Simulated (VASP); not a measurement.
# Tl (P6_3/mmc) in VASP: a series of runs

The runs below take Tl through single point, relaxation of volume and atoms at fixed shape, with PBEsol.

All numbers are computed with VASP 6.6.1; they aren't measurements. Logs are shortened: lines on timing, memory, paths and dates and some standing lists are left out, and cuts for length are marked.

## (1) The cell of the first run

The structure is hexagonal, space group P6_3/mmc (No. 194). Conventional cell: a = 3.456 Å, b = 3.456 Å, c = 5.525 Å, α = 90.00°, β = 90.00°, γ = 120.00°. Tl (site symmetry -6m2) has 12 Tl at 3.41 to 3.46 Å within 4.5 Å.

## (2) Single point, PBEsol

INCAR

```
ALGO = Normal
EDIFF = 1E-7
ENCUT = 520
GGA = PS
ISIF = 2
ISMEAR = -1
LASPH = T
LCHARG = F
LREAL = F
LWAVE = F
NBANDS = 20
NELM = 80
PREC = Accurate
SIGMA = 0.05
```

KPOINTS

```
k-points
0
Gamma
  14 14 8
```

POSCAR

```
Tl
1.0
    3.4559978087      0.0000000000      0.0000000000
   -1.7279989043      2.9929818977      0.0000000000
    0.0000000000      0.0000000000      5.5250000000
Tl
2
Direct
    0.3333333333      0.6666666667      0.2500000000
    0.6666666667      0.3333333333      0.7500000000
```

Potentials or basis: VASP PAW PBE potentials, release 64 (Tl_d).

Started as:

```
> cat potpaw_PBE.64/Tl_d/POTCAR > POTCAR
> mpirun -np 1 vasp_std > vasp.out
```

OUTCAR:

```text
EDIFF = 1E-7
   ENCUT = 520
   GGA = PS
   ISIF = 2
   ISMEAR = -1
   LASPH = T
   LREAL = F
   NELM = 80
   PREC = Accurate

 ion  position               nearest neighbor table
   1  0.333  0.667  0.250-   2 3.41   2 3.41   2 3.41   2 3.41   2 3.41   2 3.41
   2  0.667  0.333  0.750-   1 3.41   1 3.41   1 3.41   1 3.41   1 3.41   1 3.41

  LATTYP: Found a hexagonal cell.
 ALAT       =     3.4559978087
 C/A-ratio  =     1.5986699951

  Lattice vectors:

 A1 = (   3.4559978087,   0.0000000000,   0.0000000000)
 A2 = (  -1.7279989043,   2.9929818977,   0.0000000000)
 A3 = (   0.0000000000,   0.0000000000,   5.5250000000)

Analysis of symmetry for initial positions (statically):
=====================================================================
 Subroutine PRICEL returns:
 Original cell was already a primitive cell.

 Routine SETGRP: Setting up the symmetry group for a
 hexagonal supercell.

 Subroutine GETGRP returns: Found 24 space group operations
 (whereof 12 operations were pure point group operations)
 out of a pool of 24 trial point group operations.

The static configuration has the point symmetry D_3d.
 The point group associated with its full space group is D_6h.

Analysis of symmetry for dynamics (positions and initial velocities):
=====================================================================
 Subroutine PRICEL returns:
 Original cell was already a primitive cell.

 Routine SETGRP: Setting up the symmetry group for a
 hexagonal supercell.

 Subroutine GETGRP returns: Found 24 space group operations
 (whereof 12 operations were pure point group operations)
 out of a pool of 24 trial point group operations.

The dynamic configuration has the point symmetry D_3d.
 The point group associated with its full space group is D_6h.

 Subroutine INISYM returns: Found 24 space group operations
 (whereof 12 operations are pure point group operations),
 and found     1 'primitive' translations

----------------------------------------------------------------------------------------

                                     Primitive cell

  volume of cell :      57.1492

  direct lattice vectors                    reciprocal lattice vectors
     3.455997809  0.000000000  0.000000000     0.289352035  0.167057475  0.000000000
    -1.727998904  2.992981898  0.000000000     0.000000000  0.334114951  0.000000000
     0.000000000  0.000000000  5.525000000     0.000000000  0.000000000  0.180995475

  length of vectors
     3.455997809  3.455997809  5.525000000     0.334114951  0.334114951  0.180995475

  position of ions in fractional coordinates (direct lattice)
     0.333333333  0.666666667  0.250000000
     0.666666667  0.333333333  0.750000000

  ion indices of the primitive-cell ions
   primitive index   ion index
                 1           1
                 2           2

----------------------------------------------------------------------------------------

 KPOINTS: k-points

Automatic generation of k-mesh.
 Grid dimensions read from file:
 generate k-points for:   14   14    8

 Generating k-lattice:

  Cartesian coordinates                     Fractional coordinates (reciprocal lattice)
     0.020668003  0.011932677  0.000000000     0.071428571  0.000000000  0.000000000
     0.000000000  0.023865354  0.000000000     0.000000000  0.071428571  0.000000000
     0.000000000  0.000000000  0.022624434     0.000000000  0.000000000  0.125000000

  Length of vectors
     0.023865354  0.023865354  0.022624434

  Shift w.r.t. Gamma in fractional coordinates (k-lattice)
     0.000000000  0.000000000  0.000000000

 Subroutine IBZKPT returns following result:
 ===========================================

 Found    120 irreducible k-points:

 Following reciprocal coordinates:
            Coordinates               Weight
  0.000000  0.000000  0.000000      1.000000
  0.071429  0.000000  0.000000      6.000000
  0.142857  0.000000  0.000000      6.000000
  0.214286  0.000000  0.000000      6.000000
  0.285714  0.000000  0.000000      6.000000
  0.357143  0.000000  0.000000      6.000000
[... 16 lines left out ...]
  0.285714  0.285714  0.000000      6.000000
  0.357143  0.285714  0.000000      6.000000
 [... further k-points ...]
   k-points           NKPTS =    120   k-points in BZ     NKDIM =    120   number of bands    NBANDS=     20
   number of dos      NEDOS =    301   number of ions     NIONS =      2
   total plane-waves  NPLWV =  32928
   dimension x,y,z NGX =    28 NGY =   28 NGZ =   42
   dimension x,y,z NGXF=    56 NGYF=   56 NGZF=   84
   ions per type =               2
   NGX,Y,Z   is equivalent  to a cutoff of  13.47, 13.47, 12.64 a.u.
   NGXF,Y,Z  is equivalent  to a cutoff of  26.94, 26.94, 25.28 a.u.
 SYSTEM =  unknown system
   PREC   = accura    normal or accurate (medium, high low for compatibility)
   ISTART =      0    job   : 0-new  1-cont  2-samecut
   ICHARG =      2    charge: 1-file 2-atom 10-const
   ISPIN  =      1    spin polarized calculation?
   LNONCOLLINEAR =      F non collinear calculations
   LSORBIT =      F    spin-orbit coupling
   LASPH  =      T    aspherical Exc in radial PAW
   ENCUT  =  520.0 eV  38.22 Ry    6.18 a.u.   6.43  6.43 10.27*2*pi/ulx,y,z
   NELM   =     80;   NELMIN=  2; NELMDL= -5     # of ELM steps
   EDIFF  = 0.1E-06   stopping-criterion for ELM
   LREAL  =      F    real-space projection
   EDIFFG = 0.1E-05   stopping-criterion for IOM
   NSW    =      0    number of steps for IOM
   IBRION =     -1    ionic relax: 0-MD 1-quasi-New 2-CG
   NFREE  =      0    steps in history (QN), initial steepest desc. (CG)
   ISIF   =      2    stress and relaxation
   ISYM   =      2    0-nonsym 1-usesym 2-fastsym
   POTIM  = 0.5000    time-step for ionic-motion
   TEBEG  =    0.0;   TEEND  =   0.0 temperature during run
   PSTRESS=    0.0 pullay stress
   NELECT =      26.0000    total number of electrons
   NUPDOWN=      -1.0000    fix difference up-down
   EMIN   =  10.00;   EMAX   =-10.00  energy-range for DOS
   EFERMI =   0.00;   METHOD = LEGACY
   ISMEAR =    -1;   SIGMA  =   0.05  broadening in eV -4-tet -1-fermi 0-gaus
   EFERMI_NEDOS =   21; number of points for ismear=-14 and -15
   IALGO  =     38    algorithm
   IMIX   =      4    mixing-type and parameters
     AMIX     =   0.40;   BMIX     =  1.00
     AMIX_MAG =   1.60;   BMIX_MAG =  1.00
  volume/ion in A,a.u.               =      28.57       192.83
  Fermi-wavevector in a.u.,A,eV,Ry     =   1.259107  2.379367 21.570005  1.585351
  Thomas-Fermi vector in A             =   2.392683
   LORBIT       =      0    0 simple, 1 ext, 2 COOP (PROOUT), +10 PAW based schemes
   GGA     = PS    functional components
   LHFCALC =     F    Hartree Fock is set to
   AEXX    =    0.0000 exact exchange contribution
   IVDW    =     0    specifies the selected vdW correction
   LEPSILON=     F    determine dielectric tensor
   LRPA    =     F    only Hartree local field effects (RPA)
 non-spin polarized calculation
  energy-cutoff  :      520.00
  volume of cell :       57.15
 maximum number of plane-waves:      1566
 NGX is ok and might be reduce to    28

 number of electron      26.0000004 magnetization

 Free energy of the ion-electron system (eV)
  ---------------------------------------------------
  ext. energy  EPLUGINS =         0.00000000
  ---------------------------------------------------
  free energy    TOTEN  =        -5.25907749 eV

  energy without entropy =       -5.25016750  energy(sigma->0) =       -5.25462249

 E-fermi :   6.4261     XC(G=0): -10.3705

 val. band max:        6.4174086336   @ k =   0.4286   0.0000   0.2500
 cond. band min:       6.4414882880   @ k =   0.2857   0.1429   0.5000
 fundamental gap:      0.0240796544
 Fermi energy:         6.4260923093

 k-point     1 :       0.0000    0.0000    0.0000
  band No.  band energies     occupation
      1      -5.3581      2.00000
      2      -5.1227      2.00000
      3      -5.1010      2.00000
      4      -5.1010      2.00000
      5      -5.0468      2.00000
      6      -5.0468      2.00000
[... 12 lines left out ...]
     19      17.1972      0.00000
     20      17.3052      0.00000

 k-point     2 :       0.0714    0.0000    0.0000
  band No.  band energies     occupation
      1      -5.3400      2.00000
      2      -5.1469      2.00000
      3      -5.0789      2.00000
      4      -5.0725      2.00000
      5      -5.0483      2.00000
      6      -5.0262      2.00000
[... 12 lines left out ...]
     19      17.3309      0.00000
     20      17.7390      0.00000

 k-point     3 :       0.1429    0.0000    0.0000
  band No.  band energies     occupation
      1      -5.3097      2.00000
      2      -5.1668      2.00000
      3      -5.0638      2.00000
      4      -5.0359      2.00000
      5      -5.0220      2.00000
      6      -5.0164      2.00000
[... 12 lines left out ...]
     19      16.8627      0.00000
     20      18.3621      0.00000

 k-point     4 :       0.2143    0.0000    0.0000
  band No.  band energies     occupation
      1      -5.3269      2.00000
      2      -5.1530      2.00000
      3      -5.0987      2.00000
      4      -5.0657      2.00000
      5      -5.0585      2.00000
      6      -4.9397      2.00000
[... 12 lines left out ...]
     19      16.3965      0.00000
     20      17.7293      0.00000

 k-point     5 :       0.2857    0.0000    0.0000
  band No.  band energies     occupation
      1      -5.3776      2.00000
      2      -5.1764      2.00000
      3      -5.1714      2.00000
      4      -5.0960      2.00000
      5      -5.0187      2.00000
      6      -4.8506      2.00000
[... 12 lines left out ...]
     19      15.7229      0.00000
     20      17.0555      0.00000
[... 353 lines left out ...]
      6      -4.9165      2.00000
[... 12 lines left out ...]
     19      13.9316      0.00000
     20      18.8906      0.00000

 k-point    22 :       0.3571    0.2143    0.0000
  band No.  band energies     occupation
      1      -5.3576      2.00000
      2      -5.2762      2.00000
      3      -5.1250      2.00000
      4      -5.1026      2.00000
      5      -4.9727      2.00000
      6      -4.8974      2.00000
[... 12 lines left out ...]
     19      13.6749      0.00000
     20      18.7782      0.00000

 k-point    23 :       0.2857    0.2857    0.0000
  band No.  band energies     occupation
      1      -5.3625      2.00000
      2      -5.1696      2.00000
      3      -5.1650      2.00000
      4      -5.0873      2.00000
      5      -4.9856      2.00000
      6      -4.9124      2.00000
[... 12 lines left out ...]
     19      13.2482      0.00000
     20      20.8086      0.00000

 k-point    24 :       0.3571    0.2857    0.0000
  band No.  band energies     occupation
      1      -5.3749      2.00000
      2      -5.1692      2.00000
      3      -5.1086      2.00000
      4      -5.0657      2.00000
      5      -5.0134      2.00000
      6      -4.9605      2.00000
[... 12 lines left out ...]
     19      13.0266      0.00000
     20      20.7804      0.00000

 [... further k-points ...]

------------------------ aborting loop because EDIFF is reached ----------------------------------------

  FORCE on cell =-STRESS in cart. coord.  units (eV):
  Direction    XX          YY          ZZ          XY          YZ          ZX
  --------------------------------------------------------------------------------------
  -------------------------------------------------------------------------------------
  Total       -0.0180213     -0.0180213     -0.0277593     -0.0000000      0.0000000      0.0000000
  in kB       -0.5052283     -0.5052283     -0.7782326     -0.0000000      0.0000000      0.0000000
  external PRESSURE =      -0.5962297 kB  Pullay stress =       0.0000000 kB

 VOLUME and BASIS-vectors are now :
 -----------------------------------------------------------------------------
  energy-cutoff  :      520.00
  volume of cell :       57.15
      direct lattice vectors                 reciprocal lattice vectors
     3.455997809  0.000000000  0.000000000     0.289352035  0.167057475  0.000000000
    -1.727998904  2.992981898  0.000000000     0.000000000  0.334114951  0.000000000
     0.000000000  0.000000000  5.525000000     0.000000000  0.000000000  0.180995475

 POSITION                                       TOTAL-FORCE (eV/Angst)
 -----------------------------------------------------------------------------------
     -0.00000      1.99532      1.38125         0.000000      0.000000      0.000000
      1.72800      0.99766      4.14375        -0.000000      0.000000      0.000000
 -----------------------------------------------------------------------------------
    total drift:                               -0.000000      0.000000      0.000000

  FREE ENERGIE OF THE ION-ELECTRON SYSTEM (eV)
  ---------------------------------------------------
  free  energy   TOTEN  =        -5.2590774863 eV

  energy  without entropy=       -5.2501675017  energy(sigma->0) =       -5.25462249
```

It took 48 s on 1 thread of AMD EPYC 9R45 (Zen 5), shared host; peak memory 0.21 GiB.

Results:

```yaml
Free_energy: -5.2591 eV
Pressure: -0.1 GPa
Band_gap_on_the_k_mesh: zero (bands 13 and 14 overlap by 5.79 eV)
```

Caveat: the PAW data sets were made with another functional, which shifts forces and pressure a little; spin-orbit coupling is left out, which moves the levels of the heavy elements.

## (3) Relaxation of volume and atoms at fixed shape, PBEsol

INCAR

```
ALGO = Normal ; EDIFF = 1E-6
EDIFFG = -0.02 ; ENCUT = 600
GGA = PS ; IBRION = 2
ISIF = 8 ; ISMEAR = -1
LASPH = True ; LCHARG = False
LREAL = False ; LWAVE = False
NELM = 80 ; NSW = 80
PREC = Accurate ; SIGMA = 0.05
```

KPOINTS is that of step 2.

POSCAR

```
Tl
1.0
    3.4560000000      0.0000000000      0.0000000000
   -1.7280000000      2.9929800000      0.0000000000
    0.0000000000      0.0000000000      5.5250000000
Tl
2
Direct
    0.3333333333      0.6666666667      0.2500000000
    0.6666666667      0.3333333333      0.7500000000
```

Potentials or basis: VASP PAW PBE potentials, release 64 (Tl_d).

Started as:

```
> cat potpaw_PBE.64/Tl_d/POTCAR > POTCAR
> mpirun -np 1 vasp_std > vasp.out
```

It took 47 s on 1 thread of AMD EPYC 9R45 (Zen 5), shared host; peak memory 0.23 GiB.

Results (log left out):

```
Free energy             : -5.2592 eV
Pressure after relaxing : 0.0 GPa
Band gap on the k mesh  : zero (bands 13 and 14 overlap by 5.79 eV)
```

Final structure:
```yaml
crystal:
  lattice:
    - [3.45600, 0.00000, 0.00000]
    - [-1.72800, 2.99298, 0.00000]
    - [0.00000, 0.00000, 5.52500]
  atoms:
    - { symbol: Tl, position: [0.33333, 0.66667, 0.25000] }
    - { symbol: Tl, position: [0.66667, 0.33333, 0.75000] }
```

Levels at points of the mesh, in eV from the Fermi level:
| k point | band 10 | band 11 | band 12 | band 13 | band 14 | band 15 | band 16 | band 17 |
| --- | --- | --- | --- | --- | --- | --- | --- | --- |
| (0.00, 0.00, 0.00) | -11.07 | -10.11 | -5.15 | -2.91 | 7.94 | 7.94 | 10.02 | 10.04 |
| (0.50, 0.00, 0.00) | -11.02 | -5.83 | -4.75 | -0.75 | 0.46 | 1.29 | 3.75 | 3.82 |
| (0.00, 0.00, 0.50) | -11.18 | -8.67 | -8.67 | 3.30 | 3.30 | 8.92 | 8.92 | 8.92 |
| (0.50, 0.00, 0.50) | -11.03 | -4.76 | -4.76 | -2.34 | -2.34 | 5.51 | 5.51 | 6.10 |

Caveat: the PAW data sets were made with another functional, which shifts forces and pressure a little; spin-orbit coupling is left out, which moves the levels of the heavy elements.

The gap in the log of VASP goes by the Fermi energy; the results here count the filled bands.